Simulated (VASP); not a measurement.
SiC, a slab with vacuum:

```
Si C
1.0
     3.07845    0.00000    0.00000
    -1.53922    2.66601    0.00000
     0.00000    0.00000   24.60000
Si C
1 1
Direct
  0.33333 0.66667 0.33333
  0.66667 0.33333 0.33333
```

Program: VASP 6.6.1. Alike in all runs: task single point; potentials or basis VASP PAW PBE potentials, release 64 (Si, C); no spin polarisation; cell as given; smearing gaussian 0.01 eV.

Task: Order these runs on this cell by their band gap on the k mesh, lowest first.
A. level PBE; k mesh 6 × 6 × 1; cutoff (eV) 520
B. level r2SCAN; k mesh 9 × 9 × 1; cutoff (eV) 580
C. level HSE06; k mesh 6 × 6 × 1; cutoff (eV) 520; grid for exact exchange (PRECFOCK) Normal; share of exact exchange 0.25; screening parameter 0.2079 1/Å

Result: A (2.57 eV), B (2.90 eV), C (3.37 eV).

A k mesh can miss the band edges, odd and even meshes differently.

Run times: 3 timed runs behind this (inputs of 2 atoms) needed 30 s to 5 min of wall time each, on one MPI rank of Intel Xeon (Emerald Rapids) or Intel Xeon 8481C. The hosts were shared with other jobs.
